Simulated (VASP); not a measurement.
# K (C2/m) in VASP: single point with PBE

Aim: the single point of K with PBE.

Program: VASP 6.6.1. These are calculated values, not measurements. Logs are shortened: lines on timing, memory, paths and dates and some standing lists are left out, and cuts for length are marked.

## Step 1: The cell of the first run

It takes space group C2/m (No. 12, monoclinic). Conventional cell: a = 5.420 Å, b = 7.788 Å, c = 4.587 Å, α = 90.00°, β = 120.26°, γ = 90.00°.

## Step 2: Single point, PBE (Cs replaced by K, lengths x 0.899, strained)

The input, INCAR:

```
PREC = Accurate
ENCUT = 520
EDIFF = 1E-6
ISMEAR = 0
SIGMA = 0.1
LREAL = F
LASPH = T
NELM = 100
ALGO = Fast
ISIF = 2
LWAVE = F
LCHARG = T
GGA = PE
LELF = T
LVHAR = T
NBANDS = 10
```

The input, KPOINTS:

```
Automatic mesh
0
Gamma
  10 10 10
```

The input, POSCAR:

```
K
1.0
    2.7099118354     -3.8939756266      0.0000000000
    2.7099118354      3.8939756266      0.0000000000
   -2.3113031194      0.0000000000      3.9619745080
K
1
Direct
    0.0000000000      0.0000000000      0.5000000000
```

Potentials or basis: VASP PAW PBE potentials, release 64 (K_sv).

On the command line:

```sh
cat potpaw_PBE.64/K_sv/POTCAR > POTCAR
mpirun -np 1 vasp_std > vasp.out
```

OUTCAR:

```text
PREC = Accurate
   ENCUT = 520
   EDIFF = 1E-6
   ISMEAR = 0
   LREAL = F
   LASPH = T
   NELM = 100
   ISIF = 2
   GGA = PE

 ion  position               nearest neighbor table
   1  0.000  0.000  0.500-

  LATTYP: Found a base centered monoclinic cell.
 ALAT       =     5.4198236708
 B/A-ratio  =     1.4369381231
 C/A-ratio  =     0.8463132639
 COS(beta)  =    -0.5038956400

  Lattice vectors:

 A1 = (   2.7099118354,  -3.8939756266,   0.0000000000)
 A2 = (   2.7099118354,   3.8939756266,   0.0000000000)
 A3 = (  -2.3113031194,   0.0000000000,   3.9619745080)

Analysis of symmetry for initial positions (statically):
=====================================================================
 Subroutine PRICEL returns:
 Original cell was already a primitive cell.

 Routine SETGRP: Setting up the symmetry group for a
 base centered monoclinic supercell.

 Subroutine GETGRP returns: Found  4 space group operations
 (whereof  4 operations were pure point group operations)
 out of a pool of  4 trial point group operations.

The static configuration has the point symmetry C_2h.

Analysis of symmetry for dynamics (positions and initial velocities):
=====================================================================
 Subroutine PRICEL returns:
 Original cell was already a primitive cell.

 Routine SETGRP: Setting up the symmetry group for a
 base centered monoclinic supercell.

 Subroutine GETGRP returns: Found  4 space group operations
 (whereof  4 operations were pure point group operations)
 out of a pool of  4 trial point group operations.

The dynamic configuration has the point symmetry C_2h.

 Subroutine INISYM returns: Found  4 space group operations
 (whereof  4 operations are pure point group operations),
 and found     1 'primitive' translations

----------------------------------------------------------------------------------------

                                     Primitive cell

  volume of cell :      83.6161

  direct lattice vectors                    reciprocal lattice vectors
     2.709911835 -3.893975627  0.000000000     0.184507848 -0.128403474  0.107636625
     2.709911835  3.893975627  0.000000000     0.184507848  0.128403474  0.107636625
    -2.311303119  0.000000000  3.961974508     0.000000000  0.000000000  0.252399403

  length of vectors
     4.744119343  4.744119343  4.586868661     0.249231300  0.249231300  0.252399403

  position of ions in fractional coordinates (direct lattice)
     0.000000000  0.000000000  0.500000000
[... 76 lines left out ...]
   EDIFF  = 0.1E-05   stopping-criterion for ELM
   LREAL  =      F    real-space projection
   EDIFFG = 0.1E-04   stopping-criterion for IOM
   NSW    =      0    number of steps for IOM
   IBRION =     -1    ionic relax: 0-MD 1-quasi-New 2-CG
   NFREE  =      0    steps in history (QN), initial steepest desc. (CG)
   ISIF   =      2    stress and relaxation
   ISYM   =      2    0-nonsym 1-usesym 2-fastsym
   POTIM  = 0.5000    time-step for ionic-motion
   TEBEG  =    0.0;   TEEND  =   0.0 temperature during run
   PSTRESS=    0.0 pullay stress
   NELECT =       9.0000    total number of electrons
   NUPDOWN=      -1.0000    fix difference up-down
   EMIN   =  10.00;   EMAX   =-10.00  energy-range for DOS
   EFERMI =   0.00;   METHOD = LEGACY
   ISMEAR =     0;   SIGMA  =   0.10  broadening in eV -4-tet -1-fermi 0-gaus
   EFERMI_NEDOS =   21; number of points for ismear=-14 and -15
   IALGO  =     68    algorithm
   IMIX   =      4    mixing-type and parameters
     AMIX     =   0.40;   BMIX     =  1.00
     AMIX_MAG =   1.60;   BMIX_MAG =  1.00
  volume/ion in A,a.u.               =      83.62       564.27
  Fermi-wavevector in a.u.,A,eV,Ry     =   0.778740  1.471605  8.251056  0.606436
  Thomas-Fermi vector in A             =   1.881699
   LORBIT       =      0    0 simple, 1 ext, 2 COOP (PROOUT), +10 PAW based schemes
   GGA     = PE    functional components
   LHFCALC =     F    Hartree Fock is set to
   AEXX    =    0.0000 exact exchange contribution
   IVDW    =     0    specifies the selected vdW correction
   LEPSILON=     F    determine dielectric tensor
   LRPA    =     F    only Hartree local field effects (RPA)
 non-spin polarized calculation
 RMM-DIIS sequential band-by-band and
 Gauss-broadening in eV      SIGMA  =   0.10
  energy-cutoff  :      520.00
  volume of cell :       83.62
 maximum number of plane-waves:      2280
   NGX = 17   NGY = 17   NGZ = 17

 number of electron       9.0000000 magnetization

 Free energy of the ion-electron system (eV)
  ---------------------------------------------------
  ext. energy  EPLUGINS =         0.00000000
  ---------------------------------------------------
  free energy    TOTEN  =        -1.03014728 eV

  energy without entropy =       -1.02489889  energy(sigma->0) =       -1.02752308

 E-fermi :  -0.3708     XC(G=0):  -5.3517

 val. band max:       -0.3708663762   @ k =   0.5000  -0.0000   0.2000
 cond. band min:      -0.3674207368   @ k =   0.4000  -0.0000   0.1000
 fundamental gap:      0.0034456395
 Fermi energy:        -0.3707581899

 k-point     1 :       0.0000    0.0000    0.0000
  band No.  band energies     occupation
      1     -32.6072      2.00000
      2     -16.0628      2.00000
      3     -16.0628      2.00000
      4     -16.0623      2.00000
      5      -2.3607      2.00000
      6       3.5345      0.00000
      7       3.6733      0.00000
      8       3.9715      0.00000
      9       4.5986      0.00000
     10       4.8128      0.00000
[... 287 lines left out ...]
 k-point    24 :       0.4000    0.3000    0.0000
  band No.  band energies     occupation
      1     -32.6050      2.00000
      2     -16.0971      2.00000
      3     -16.0835      2.00000
      4     -16.0651      2.00000
      5       0.2941      0.00000
      6       0.8661      0.00000
      7       1.2472      0.00000
      8       3.9995      0.00000
      9       4.8104      0.00000
     10       5.0175      0.00000

 [... further k-points ...]
[... 5 lines left out ...]
  --------------------------------------------------------------------------------------
  -------------------------------------------------------------------------------------
  Total       -0.2019884     -0.1606716     -0.1886961      0.0000000      0.0000000     -0.0965644
  in kB       -3.8703211     -3.0786454     -3.6156249      0.0000000      0.0000000     -1.8502806
  external PRESSURE =      -3.5215305 kB  Pullay stress =       0.0000000 kB

 VOLUME and BASIS-vectors are now :
 -----------------------------------------------------------------------------
  energy-cutoff  :      520.00
  volume of cell :       83.62
      direct lattice vectors                 reciprocal lattice vectors
     2.709911835 -3.893975627  0.000000000     0.184507848 -0.128403474  0.107636625
     2.709911835  3.893975627  0.000000000     0.184507848  0.128403474  0.107636625
    -2.311303119  0.000000000  3.961974508     0.000000000  0.000000000  0.252399403

 POSITION                                       TOTAL-FORCE (eV/Angst)
 -----------------------------------------------------------------------------------
     -1.15565      0.00000      1.98099         0.000000      0.000000      0.000000
 -----------------------------------------------------------------------------------
    total drift:                               -0.000000     -0.000000      0.000000

  FREE ENERGIE OF THE ION-ELECTRON SYSTEM (eV)
  ---------------------------------------------------
  free  energy   TOTEN  =        -1.0301472760 eV

  energy  without entropy=       -1.0248988929  energy(sigma->0) =       -1.02752308
```

OSZICAR:

```text
N       E                     dE             d eps       ncg     rms          rms(c)
DAV:   1     0.471062421233E+02    0.47106E+02   -0.38182E+03  5640   0.645E+02
DAV:   2     0.183478497289E+01   -0.45271E+02   -0.44779E+02  6024   0.193E+02
DAV:   3    -0.974234772039E+00   -0.28090E+01   -0.28028E+01 10790   0.346E+01
DAV:   4    -0.102827465935E+01   -0.54040E-01   -0.53823E-01  7330   0.365E+00
DAV:   5    -0.102891381932E+01   -0.63916E-03   -0.63903E-03  9210   0.328E-01    0.168E+00
RMM:   6    -0.102946895238E+01   -0.55513E-03   -0.84230E-04  6446   0.195E-01    0.103E+00
RMM:   7    -0.103003604184E+01   -0.56709E-03   -0.22414E-03  7426   0.338E-01    0.513E-02
RMM:   8    -0.103013233009E+01   -0.96288E-04   -0.22024E-04  8965   0.141E-01    0.136E-02
RMM:   9    -0.103014515982E+01   -0.12830E-04   -0.73779E-05  9244   0.497E-02    0.741E-03
RMM:  10    -0.103014655069E+01   -0.13909E-05   -0.14259E-05  8983   0.189E-02    0.554E-03
RMM:  11    -0.103014821459E+01   -0.16639E-05   -0.42118E-06  7916   0.131E-02    0.669E-03
RMM:  12    -0.103014727601E+01    0.93858E-06   -0.22913E-06  7334   0.872E-03
   1 F= -.10301473E+01 E0= -.10275231E+01  d E =-.524838E-02
```

stdout:

```text
POSCAR found type information on POSCAR K
 POSCAR found :  1 types and       1 ions
 scaLAPACK will be used
 LDA part: xc-table for (Slater+PW92), standard interpolation
 POSCAR, INCAR and KPOINTS ok, starting setup
 FFT: planning ... GRIDC
 FFT: planning ... GRID_SOFT
 FFT: planning ... GRID
 WAVECAR not read
 entering main loop
WARNING in EDDRMM: call to ZHEGV failed, returncode =   8  4      8
WARNING in EDDRMM: call to ZHEGV failed, returncode =   8  4      6
WARNING in EDDRMM: call to ZHEGV failed, returncode =   6  3      8
```

It took 6.2 min on 1 thread of Intel Xeon 8259CL, shared host; peak memory 0.36 GiB.

What came out:

- Free energy: -1.0301 eV
- Pressure: -0.4 GPa

Stress tensor (GPa, compression positive):
```
-0.39  0.00 -0.19
 0.00 -0.31  0.00
-0.19  0.00 -0.36
```

Caveat: the cell differs from its parent crystal (Cs replaced by K, lengths x 0.899, strained).
